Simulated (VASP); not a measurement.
# GaN in VASP: single point with r2SCAN

Aim: the single point of GaN with r2SCAN.

All numbers are computed with VASP 6.6.1; they aren't measurements. Logs are shortened: lines on timing, memory, paths and dates and some standing lists are left out, and cuts for length are marked.

**1. The cell of the first run**

The typed cell holds 8 atoms: a = 3.183 Å, b = 3.183 Å, c = 10.529 Å, α = 81.31°, β = 81.31°, γ = 60.00°.

**2. Single point, r2SCAN**

POSCAR reads:

```
GaN
1.0
   -3.1830984305      0.0000000000      0.0000000000
   -1.5915492152     -2.7566441035      0.0000000000
   -1.5913900603     -0.9187894797     10.3671924820
Ga N
4 4
Direct
    0.2814035094      0.2814035094      0.1558050524
    0.1147535094      0.1147535094      0.6558050524
    0.3647618427      0.3647618427      0.9058050524
    0.5314118427      0.5314118427      0.4058050524
    0.0519631573      0.0519631573      0.8441949476
    0.2186131573      0.2186131573      0.3441949476
    0.6352714906      0.6352714906      0.0941949476
    0.4686214906      0.4686214906      0.5941949476
```

INCAR.step1 reads:

```
ALGO = Normal
EDIFF = 1E-4
ENCUT = 520
GGA = PE
ISMEAR = 0
LASPH = True
LCHARG = False
LREAL = False
LWAVE = True
NBANDS = 46
NELM = 80
PREC = Accurate
SIGMA = 0.05
```

INCAR.step2 reads:

```
ALGO = Normal
EDIFF = 1E-6
ENCUT = 520
ISIF = 2
ISMEAR = 0
ISTART = 1
LASPH = True
LCHARG = False
LMIXTAU = True
LREAL = False
LWAVE = False
METAGGA = R2SCAN
NBANDS = 46
NELM = 80
PREC = Accurate
SIGMA = 0.05
```

KPOINTS reads:

```
k-points
0
Gamma
  10 10 3
```

Potentials or basis: VASP PAW PBE potentials, release 64 (Ga_d, N).

Command:

```
$ cat potpaw_PBE.64/Ga_d/POTCAR potpaw_PBE.64/N/POTCAR > POTCAR
$ cp INCAR.step1 INCAR
$ mpirun -np 1 vasp_std > vasp.out
$ cp INCAR.step2 INCAR
$ mpirun -np 1 vasp_std > vasp.out
```

OUTCAR:

```text
EDIFF = 1E-6
   ENCUT = 520
   ISIF = 2
   ISMEAR = 0
   ISTART = 1
   LASPH = True
   LREAL = False
   METAGGA = R2SCAN
   NELM = 80
   PREC = Accurate

 ion  position               nearest neighbor table
   1  0.281  0.281  0.156-   7 1.95   7 1.95   7 1.95   6 1.95   3 2.59
   2  0.115  0.115  0.656-   8 1.95   8 1.95   8 1.95   5 1.95
   3  0.365  0.365  0.906-   5 1.95   5 1.95   5 1.95   1 2.59
   4  0.531  0.531  0.406-   6 1.95   6 1.95   6 1.95   8 1.95
   5  0.052  0.052  0.844-   3 1.95   3 1.95   3 1.95   2 1.95
   6  0.219  0.219  0.344-   4 1.95   4 1.95   4 1.95   1 1.95
   7  0.635  0.635  0.094-   1 1.95   1 1.95   1 1.95
   8  0.469  0.469  0.594-   2 1.95   2 1.95   2 1.95   4 1.95

  LATTYP: Found a base centered monoclinic cell.
 ALAT       =     5.5132882070
 B/A-ratio  =     0.5773502692
 C/A-ratio  =     1.9097111538
 COS(beta)  =    -0.1745290115

  Lattice vectors:

 A1 = (   3.1830984305,   0.0000000000,   0.0000000000)
 A2 = (   1.5915492152,   2.7566441035,   0.0000000000)
 A3 = (  -1.5913900603,  -0.9187894797,  10.3671924820)

Analysis of symmetry for initial positions (statically):
=====================================================================
 Subroutine PRICEL returns:
 Original cell was already a primitive cell.

 Routine SETGRP: Setting up the symmetry group for a
 base centered monoclinic supercell.

 Subroutine GETGRP returns: Found  2 space group operations
 (whereof  2 operations were pure point group operations)
 out of a pool of  4 trial point group operations.

The static configuration has the point symmetry C_1h.

Analysis of symmetry for dynamics (positions and initial velocities):
=====================================================================
 Subroutine PRICEL returns:
 Original cell was already a primitive cell.

 Routine SETGRP: Setting up the symmetry group for a
 base centered monoclinic supercell.

 Subroutine GETGRP returns: Found  2 space group operations
 (whereof  2 operations were pure point group operations)
 out of a pool of  4 trial point group operations.

The dynamic configuration has the point symmetry C_1h.

 Subroutine INISYM returns: Found  2 space group operations
 (whereof  2 operations are pure point group operations),
 and found     1 'primitive' translations

----------------------------------------------------------------------------------------

                                     Primitive cell

  volume of cell :      90.9687

  direct lattice vectors                    reciprocal lattice vectors
    -3.183098430  0.000000000  0.000000000    -0.314159308  0.181379961 -0.032149495
    -1.591549215 -2.756644104  0.000000000     0.000000000 -0.362759922 -0.032149495
    -1.591390060 -0.918789480 10.367192482     0.000000000  0.000000000  0.096458130

  length of vectors
     3.183098430  3.183098430 10.528787983     0.364181755  0.364181755  0.096458130

  position of ions in fractional coordinates (direct lattice)
     0.281403509  0.281403509  0.155805052
     0.114753509  0.114753509  0.655805052
     0.364761843  0.364761843  0.905805052
     0.531411843  0.531411843  0.405805052
     0.051963157  0.051963157  0.844194948
     0.218613157  0.218613157  0.344194948
     0.635271491  0.635271491  0.094194948
     0.468621491  0.468621491  0.594194948

  ion indices of the primitive-cell ions
   primitive index   ion index
                 1           1
                 2           2
                 3           3
                 4           4
                 5           5
                 6           6
                 7           7
                 8           8

----------------------------------------------------------------------------------------

 KPOINTS: k-points
[... 22 lines left out ...]
|           W    W  A    A  R    R  N N  N  II  N N  N  G       !!!           |
|           W WW W  AAAAAA  RRRRR   N  N N  II  N  N N  G  GGG   !            |
|           WW  WW  A    A  R   R   N   NN  II  N   NN  G    G                |
|           W    W  A    A  R    R  N    N  II  N    N   GGGG   !!!           |
|                                                                             |
|     Your reciprocal lattice and k-lattice belong to different lattice       |
|     classes:                                                                |
|                                                                             |
|        The reciprocal lattice is rhombohedral (trigonal),                   |
|        whereas your k-lattice is base-centered monoclinic.                  |
|                                                                             |
|     Results are often still useful ...                                      |
|                                                                             |
 -----------------------------------------------------------------------------

 WARNING: IBZKPT: internal override: KBLOWUP is changed to .FALSE.
      ... skipping the blow-up phase ...

 Subroutine IBZKPT returns following result:
 ===========================================

 Found     86 irreducible k-points:

 Following reciprocal coordinates:
            Coordinates               Weight
  0.000000  0.000000  0.000000      1.000000
  0.100000 -0.000000  0.000000      4.000000
  0.200000 -0.000000  0.000000      4.000000
  0.300000  0.000000  0.000000      4.000000
  0.400000  0.000000  0.000000      4.000000
  0.500000  0.000000  0.000000      2.000000
[... 16 lines left out ...]
  0.300000  0.300000  0.000000      2.000000
  0.400000  0.300000  0.000000      4.000000
 [... further k-points ...]
   k-points           NKPTS =     86   k-points in BZ     NKDIM =     86   number of bands    NBANDS=     46
   number of dos      NEDOS =    301   number of ions     NIONS =      8
   total plane-waves  NPLWV =  46080
   dimension x,y,z NGX =    24 NGY =   24 NGZ =   80
   dimension x,y,z NGXF=    48 NGYF=   48 NGZF=  160
   ions per type =               4   4
   NGX,Y,Z   is equivalent  to a cutoff of  12.53, 12.53, 12.63 a.u.
   NGXF,Y,Z  is equivalent  to a cutoff of  25.07, 25.07, 25.26 a.u.
 SYSTEM =  unknown system
   PREC   = accura    normal or accurate (medium, high low for compatibility)
   ISTART =      1    job   : 0-new  1-cont  2-samecut
   ICHARG =      0    charge: 1-file 2-atom 10-const
   ISPIN  =      1    spin polarized calculation?
   LNONCOLLINEAR =      F non collinear calculations
   LSORBIT =      F    spin-orbit coupling
   LASPH  =      T    aspherical Exc in radial PAW
   ENCUT  =  520.0 eV  38.22 Ry    6.18 a.u.   5.92  5.92 19.58*2*pi/ulx,y,z
   NELM   =     80;   NELMIN=  2; NELMDL=  0     # of ELM steps
   EDIFF  = 0.1E-05   stopping-criterion for ELM
   LREAL  =      F    real-space projection
   EDIFFG = 0.1E-04   stopping-criterion for IOM
   NSW    =      0    number of steps for IOM
   IBRION =     -1    ionic relax: 0-MD 1-quasi-New 2-CG
   NFREE  =      0    steps in history (QN), initial steepest desc. (CG)
   ISIF   =      2    stress and relaxation
   ISYM   =      2    0-nonsym 1-usesym 2-fastsym
   POTIM  = 0.5000    time-step for ionic-motion
   TEBEG  =    0.0;   TEEND  =   0.0 temperature during run
   PSTRESS=    0.0 pullay stress
   NELECT =      72.0000    total number of electrons
   NUPDOWN=      -1.0000    fix difference up-down
   EMIN   =  10.00;   EMAX   =-10.00  energy-range for DOS
   EFERMI =   0.00;   METHOD = LEGACY
   ISMEAR =     0;   SIGMA  =   0.05  broadening in eV -4-tet -1-fermi 0-gaus
   EFERMI_NEDOS =   21; number of points for ismear=-14 and -15
   IALGO  =     38    algorithm
   IMIX   =      4    mixing-type and parameters
     AMIX     =   0.40;   BMIX     =  1.00
     AMIX_MAG =   1.60;   BMIX_MAG =  1.00
  volume/ion in A,a.u.               =      11.37        76.74
  Fermi-wavevector in a.u.,A,eV,Ry     =   1.514334  2.861676 31.200984  2.293208
  Thomas-Fermi vector in A             =   2.624005
   LORBIT       =      0    0 simple, 1 ext, 2 COOP (PROOUT), +10 PAW based schemes
   METAGGA = R2SCAN    functional components
   LHFCALC =     F    Hartree Fock is set to
   AEXX    =    0.0000 exact exchange contribution
   IVDW    =     0    specifies the selected vdW correction
   LEPSILON=     F    determine dielectric tensor
   LRPA    =     F    only Hartree local field effects (RPA)
 non-spin polarized calculation
 Gauss-broadening in eV      SIGMA  =   0.05
  energy-cutoff  :      520.00
  volume of cell :       90.97
 maximum number of plane-waves:      2468
   NGX = 11   NGY = 11   NGZ = 39

 number of electron      71.9999995 magnetization

 Free energy of the ion-electron system (eV)
  ---------------------------------------------------
  ext. energy  EPLUGINS =         0.00000000
  ---------------------------------------------------
  free energy    TOTEN  =       -86.16674183 eV

  energy without entropy =      -86.16674183  energy(sigma->0) =      -86.16674183

 E-fermi :   5.5162     XC(G=0): -12.7059

 val. band max:        5.2963137921   @ k =   0.0000   0.0000   0.0000
 cond. band min:       6.9450294054   @ k =   0.0000   0.0000   0.0000
 fundamental gap:      1.6487156134
 Fermi energy:         5.5162470868

 k-point     1 :       0.0000    0.0000    0.0000
  band No.  band energies     occupation
      1     -11.7453      2.00000
      2     -11.2242      2.00000
      3     -10.9657      2.00000
      4     -10.3976      2.00000
      5      -9.3120      2.00000
      6      -9.3120      2.00000
[... 1165 lines left out ...]
     45      14.9991      0.00000
     46      15.5939      0.00000

 [... further k-points ...]

------------------------ aborting loop because EDIFF is reached ----------------------------------------

  FORCE on cell =-STRESS in cart. coord.  units (eV):
  Direction    XX          YY          ZZ          XY          YZ          ZX
  --------------------------------------------------------------------------------------
  -------------------------------------------------------------------------------------
  Total       -1.4995087     -1.5047193      2.2216760      0.0045125     -0.0014195     -0.0024616
  in kB      -26.4099540    -26.5017254     39.1290559      0.0794764     -0.0250008     -0.0433541
  external PRESSURE =      -4.5942078 kB  Pullay stress =       0.0000000 kB

 VOLUME and BASIS-vectors are now :
 -----------------------------------------------------------------------------
  energy-cutoff  :      520.00
  volume of cell :       90.97
      direct lattice vectors                 reciprocal lattice vectors
    -3.183098430  0.000000000  0.000000000    -0.314159308  0.181379961 -0.032149495
    -1.591549215 -2.756644104  0.000000000     0.000000000 -0.362759922 -0.032149495
    -1.591390060 -0.918789480 10.367192482     0.000000000  0.000000000  0.096458130

 POSITION                                       TOTAL-FORCE (eV/Angst)
 -----------------------------------------------------------------------------------
     -1.59155     -0.91888      1.61526        -0.003205     -0.001850      0.873800
     -1.59155     -0.91888      6.79886        -0.003712     -0.002143     -0.249553
     -3.18310     -1.83776      9.39066         0.009079      0.005242     -0.405452
     -3.18310     -1.83776      4.20706         0.007471      0.004313     -0.271877
     -1.59155     -0.91888      8.75193        -0.002562     -0.001479      0.242887
     -1.59155     -0.91888      3.56834        -0.002674     -0.001544      0.292660
     -3.18310     -1.83776      0.97654        -0.002131     -0.001231     -0.693136
     -3.18310     -1.83776      6.16013        -0.002266     -0.001308      0.210671
 -----------------------------------------------------------------------------------
    total drift:                                0.020375      0.011764      0.074474

  FREE ENERGIE OF THE ION-ELECTRON SYSTEM (eV)
  ---------------------------------------------------
  free  energy   TOTEN  =       -86.1667418295 eV

  energy  without entropy=      -86.1667418295  energy(sigma->0) =      -86.16674183
```

Wall time 14 min (1 thread of Intel Xeon 6975P-C, shared host); peak memory 0.39 GiB.

What came out:

```
Free energy            : -86.1667 eV
Pressure               : -0.5 GPa
Largest force          : 0.874 eV/Å
Band gap on the k mesh : 1.65 eV, direct
```

Forces on the atoms (eV/Å):
```
Ga  -0.003 -0.002  0.874
Ga  -0.004 -0.002 -0.250
Ga   0.009  0.005 -0.405
Ga   0.007  0.004 -0.272
N   -0.003 -0.001  0.243
N   -0.003 -0.002  0.293
N   -0.002 -0.001 -0.693
N   -0.002 -0.001  0.211
```

Caveat: the PAW data sets were made with another functional, which shifts forces and pressure a little. r2SCAN opens gaps a little over a GGA but as a rule still falls short of measured ones.
